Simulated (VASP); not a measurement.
# SiO2 (P4_12_12) in VASP: settings compared, part 2 of 2

VASP 6.6.1. Earlier steps stand in the parts before.

## 3. Single point, LDA

INCAR reads:

```
SYSTEM = SiO2
ALGO = Normal
EDIFF = 1E-6
ENCUT = 600
GGA = CA
GGA_COMPAT = .FALSE.
ISIF = 2
ISMEAR = -1
LASPH = .TRUE.
LCHARG = .FALSE.
LREAL = .FALSE.
LWAVE = .FALSE.
NBANDS = 82
NELM = 120
PREC = Accurate
SIGMA = 0.01
```

KPOINTS reads:

```
Automatic mesh
0
Gamma
  1 1 1
  0.25 0.25 0.25
```

POSCAR reads:

```
SiO2
1.0
    0.0000000000      5.0813926900      7.0944098900
    5.0813926900      0.0000000000      7.0944098900
    5.0813926900      5.0813926900      0.0000000000
Si O
8 16
Direct
    0.2500000000      0.2500000000      0.4557663000
    0.7500000000      0.7500000000      0.9557663000
    0.0807663000      0.6692337000      0.1250000000
    0.5807663000      0.1692337000      0.6250000000
    0.4192337000      0.8307663000      0.3750000000
    0.9192337000      0.3307663000      0.8750000000
    0.0000000000      0.0000000000      0.2942337000
    0.5000000000      0.5000000000      0.7942337000
    0.0892867275      0.2360795175      0.6696805075
    0.5892867275      0.7360795175      0.1696805075
    0.4860795175      0.3392867275      0.7549532475
    0.9860795175      0.8392867275      0.2549532475
    0.4107132725      0.2639204825      0.4950467525
    0.9107132725      0.7639204825      0.9950467525
    0.2053194925      0.8700467525      0.3889204825
    0.7053194925      0.3700467525      0.8889204825
    0.0139204825      0.1607132725      0.0803194925
    0.5139204825      0.6607132725      0.5803194925
    0.3799532475      0.0446805075      0.3610795175
    0.8799532475      0.5446805075      0.8610795175
    0.2946805075      0.6299532475      0.9642867275
    0.7946805075      0.1299532475      0.4642867275
    0.1200467525      0.4553194925      0.2857132725
    0.6200467525      0.9553194925      0.7857132725
```

Potentials or basis: VASP PAW LDA potentials, release 64 (Si, O).

Started as:

```sh
> cat potpaw_LDA.64/Si/POTCAR potpaw_LDA.64/O/POTCAR > POTCAR
> mpirun -np 1 vasp_std > vasp.out
```

OUTCAR:

```text
SYSTEM = SiO2
   EDIFF = 1E-6
   ENCUT = 600
   GGA = CA
   ISIF = 2
   ISMEAR = -1
   LASPH = .TRUE.
   LREAL = .FALSE.
   NELM = 120
   PREC = Accurate

 ion  position               nearest neighbor table
   1  0.250  0.250  0.456-   9 1.63  13 1.63  19 1.63  23 1.63   5 3.13   6 3.13   3 3.13   4 3.13

   2  0.750  0.750  0.956-  10 1.63  14 1.63  20 1.63  24 1.63   5 3.13   6 3.13   3 3.13   4 3.13

   3  0.081  0.669  0.125-  21 1.63  23 1.63  12 1.63  14 1.63   1 3.13   2 3.13   7 3.13   8 3.13
[... 13 lines left out ...]
  11  0.486  0.339  0.755-   8 1.63   4 1.63
  12  0.986  0.839  0.255-   7 1.63   3 1.63
  13  0.411  0.264  0.495-   1 1.63   4 1.63
  14  0.911  0.764  0.995-   2 1.63   3 1.63
[... 8 lines left out ...]
  23  0.120  0.455  0.286-   3 1.63   1 1.63
  24  0.620  0.955  0.786-   4 1.63   2 1.63

  LATTYP: Found a body centered tetragonal cell.
 ALAT       =     7.1861744579
 C/A-ratio  =     1.9744608015

  Lattice vectors:

 A1 = (  -5.0813926900,   0.0000000000,   7.0944098900)
 A2 = (   5.0813926900,   0.0000000000,   7.0944098900)
 A3 = (   0.0000000000,   5.0813926900,  -7.0944098900)

Analysis of symmetry for initial positions (statically):
=====================================================================
 Subroutine PRICEL returns following result:

  LATTYP: Found a simple tetragonal cell.
 ALAT       =     5.0813926900
 C/A-ratio  =     1.3961546219

  Lattice vectors:

 A1 = (   5.0813926900,   0.0000000000,   0.0000000000)
 A2 = (   0.0000000000,   5.0813926900,   0.0000000000)
 A3 = (   0.0000000000,   0.0000000000,   7.0944098900)

   2 primitive cells build up your supercell.

 Routine SETGRP: Setting up the symmetry group for a
 body centered tetragonal supercell.

 Subroutine GETGRP returns: Found  8 space group operations
 (whereof  2 operations were pure point group operations)
 out of a pool of 16 trial point group operations.

The static configuration has the point symmetry C_2 .
 The point group associated with its full space group is D_4 .

Analysis of symmetry for dynamics (positions and initial velocities):
=====================================================================
 Subroutine PRICEL returns following result:

  LATTYP: Found a simple tetragonal cell.
 ALAT       =     5.0813926900
 C/A-ratio  =     1.3961546219

  Lattice vectors:

 A1 = (   5.0813926900,   0.0000000000,   0.0000000000)
 A2 = (   0.0000000000,   5.0813926900,   0.0000000000)
 A3 = (   0.0000000000,   0.0000000000,   7.0944098900)

   2 primitive cells build up your supercell.

 Routine SETGRP: Setting up the symmetry group for a
 body centered tetragonal supercell.

 Subroutine GETGRP returns: Found  8 space group operations
 (whereof  2 operations were pure point group operations)
 out of a pool of 16 trial point group operations.

The dynamic configuration has the point symmetry C_2 .
 The point group associated with its full space group is D_4 .

[... 59 lines left out ...]
     0.098398221 -0.098398221  0.070478025     0.000000000  1.000000000  0.000000000
     0.098398221  0.098398221 -0.070478025    -0.000000000 -0.000000000  1.000000000

  Length of vectors
     0.155985806  0.155985806  0.155985806

  Shift w.r.t. Gamma in fractional coordinates (k-lattice)
     0.250000000  0.250000000  0.250000000

 Subroutine IBZKPT returns following result:
 ===========================================

 Found      1 irreducible k-points:

 Following reciprocal coordinates:
            Coordinates               Weight
  0.250000  0.250000  0.250000      8.000000
   k-points           NKPTS =      1   k-points in BZ     NKDIM =      1   number of bands    NBANDS=     82
   number of dos      NEDOS =    301   number of ions     NIONS =     24
   total plane-waves  NPLWV = 294000
   dimension x,y,z NGX =    70 NGY =   70 NGZ =   60
   dimension x,y,z NGXF=   140 NGYF=  140 NGZF=  120
   ions per type =               8  16
   NGX,Y,Z   is equivalent  to a cutoff of  13.34, 13.34, 13.88 a.u.
   NGXF,Y,Z  is equivalent  to a cutoff of  26.67, 26.67, 27.76 a.u.
 SYSTEM =  SiO2
   PREC   = accura    normal or accurate (medium, high low for compatibility)
   ISTART =      0    job   : 0-new  1-cont  2-samecut
   ICHARG =      2    charge: 1-file 2-atom 10-const
   ISPIN  =      1    spin polarized calculation?
   LNONCOLLINEAR =      F non collinear calculations
   LSORBIT =      F    spin-orbit coupling
   LASPH  =      T    aspherical Exc in radial PAW
   ENCUT  =  600.0 eV  44.10 Ry    6.64 a.u.  17.43 17.43 14.35*2*pi/ulx,y,z
   NELM   =    120;   NELMIN=  2; NELMDL= -5     # of ELM steps
   EDIFF  = 0.1E-05   stopping-criterion for ELM
   LREAL  =      F    real-space projection
   EDIFFG = 0.1E-04   stopping-criterion for IOM
   NSW    =      0    number of steps for IOM
   IBRION =     -1    ionic relax: 0-MD 1-quasi-New 2-CG
   NFREE  =      0    steps in history (QN), initial steepest desc. (CG)
   ISIF   =      2    stress and relaxation
   ISYM   =      2    0-nonsym 1-usesym 2-fastsym
   POTIM  = 0.5000    time-step for ionic-motion
   TEBEG  =    0.0;   TEEND  =   0.0 temperature during run
   PSTRESS=    0.0 pullay stress
   NELECT =     128.0000    total number of electrons
   NUPDOWN=      -1.0000    fix difference up-down
   EMIN   =  10.00;   EMAX   =-10.00  energy-range for DOS
   EFERMI =   0.00;   METHOD = LEGACY
   ISMEAR =    -1;   SIGMA  =   0.01  broadening in eV -4-tet -1-fermi 0-gaus
   EFERMI_NEDOS =   21; number of points for ismear=-14 and -15
   IALGO  =     38    algorithm
   IMIX   =      4    mixing-type and parameters
     AMIX     =   0.40;   BMIX     =  1.00
     AMIX_MAG =   1.60;   BMIX_MAG =  1.00
  volume/ion in A,a.u.               =      15.27       103.01
  Fermi-wavevector in a.u.,A,eV,Ry     =   1.153031  2.178912 18.088672  1.329480
  Thomas-Fermi vector in A             =   2.289678
   LORBIT       =      0    0 simple, 1 ext, 2 COOP (PROOUT), +10 PAW based schemes
   GGA     = CA    functional components
   LHFCALC =     F    Hartree Fock is set to
   AEXX    =    0.0000 exact exchange contribution
   IVDW    =     0    specifies the selected vdW correction
   LEPSILON=     F    determine dielectric tensor
   LRPA    =     F    only Hartree local field effects (RPA)
 non-spin polarized calculation
  energy-cutoff  :      600.00
  volume of cell :      366.36
 maximum number of plane-waves:     12237
 NGX is ok and might be reduce to    70

 number of electron     127.9999984 magnetization

 Free energy of the ion-electron system (eV)
  ---------------------------------------------------
  ext. energy  EPLUGINS =         0.00000000
  ---------------------------------------------------
  free energy    TOTEN  =      -207.30129444 eV

  energy without entropy =     -207.30129444  energy(sigma->0) =     -207.30129444

 E-fermi :  -0.3520     XC(G=0):  -8.6688

 val. band max:       -0.6295830564   @ k =   0.2500   0.2500   0.2500
 cond. band min:       5.1579143105   @ k =   0.2500   0.2500   0.2500
 fundamental gap:      5.7874973668
 Fermi energy:        -0.3520377412

 k-point     1 :       0.2500    0.2500    0.2500
  band No.  band energies     occupation
      1     -19.5296      2.00000
      2     -19.0053      2.00000
      3     -18.9046      2.00000
      4     -18.8915      2.00000
      5     -18.5345      2.00000
      6     -18.4817      2.00000
[... 68 lines left out ...]
     75       8.6659      0.00000
     76       8.7601      0.00000
 [bands above 76 left out]

------------------------ aborting loop because EDIFF is reached ----------------------------------------

  FORCE on cell =-STRESS in cart. coord.  units (eV):
  Direction    XX          YY          ZZ          XY          YZ          ZX
  --------------------------------------------------------------------------------------
  -------------------------------------------------------------------------------------
  Total      -12.4704449    -12.4704449    -12.6011964     -0.0000000      0.0000000      0.0000000
  in kB      -54.5356812    -54.5356812    -55.1074829     -0.0000000      0.0000000      0.0000000
  external PRESSURE =     -54.7262818 kB  Pullay stress =       0.0000000 kB

 VOLUME and BASIS-vectors are now :
 -----------------------------------------------------------------------------
  energy-cutoff  :      600.00
  volume of cell :      366.36
      direct lattice vectors                 reciprocal lattice vectors
     0.000000000  5.081392690  7.094409890    -0.098398221  0.098398221  0.070478025
     5.081392690  0.000000000  7.094409890     0.098398221 -0.098398221  0.070478025
     5.081392690  5.081392690  0.000000000     0.098398221  0.098398221 -0.070478025

 POSITION                                       TOTAL-FORCE (eV/Angst)
 -----------------------------------------------------------------------------------
      3.58628      3.58628      3.54720        -0.029708     -0.029708     -0.000000
      8.66767      8.66767     10.64161        -0.029708     -0.029708     -0.000000
      4.03581      1.04558      5.32081         0.029708     -0.029708     -0.000000
      4.03581      6.12697      5.32081         0.029708     -0.029708     -0.000000
      6.12697      4.03581      8.86801        -0.029708      0.029708     -0.000000
      6.12697      9.11721      8.86801        -0.029708      0.029708     -0.000000
[... 16 lines left out ...]
      3.76548      2.06183      4.08188         0.026180      0.183144      0.268821
      8.84687      7.14322     11.17629         0.026180      0.183144      0.268821
 -----------------------------------------------------------------------------------
    total drift:                               -0.000035      0.000035      0.000000

  FREE ENERGIE OF THE ION-ELECTRON SYSTEM (eV)
  ---------------------------------------------------
  free  energy   TOTEN  =      -207.3012944424 eV

  energy  without entropy=     -207.3012944424  energy(sigma->0) =     -207.30129444
```

Wall time 2.2 min (1 thread of Intel Xeon 8259CL, shared host); peak memory 0.44 GiB.

Results:

```yaml
Free_energy: -207.3013 eV
Pressure: -5.5 GPa
Largest_force: 0.326 eV/Å
```

Forces on the atoms (eV/Å):
```
Si  -0.030 -0.030  0.000
Si  -0.030 -0.030  0.000
Si   0.030 -0.030  0.000
Si   0.030 -0.030  0.000
Si  -0.030  0.030  0.000
Si  -0.030  0.030  0.000
Si   0.030  0.030  0.000
Si   0.030  0.030  0.000
O    0.183 -0.026  0.269
O    0.183 -0.026  0.269
O   -0.183  0.026  0.269
O   -0.183  0.026  0.269
O   -0.026  0.183 -0.269
O   -0.026  0.183 -0.269
O   -0.026 -0.183  0.269
O   -0.026 -0.183  0.269
O    0.026 -0.183 -0.269
O    0.026 -0.183 -0.269
O    0.183  0.026 -0.269
O    0.183  0.026 -0.269
O   -0.183 -0.026 -0.269
O   -0.183 -0.026 -0.269
O    0.026  0.183  0.269
O    0.026  0.183  0.269
```

Caveat: the k points lie up to 0.98 Å⁻¹ apart, too coarse for converged energies, forces and pressures.
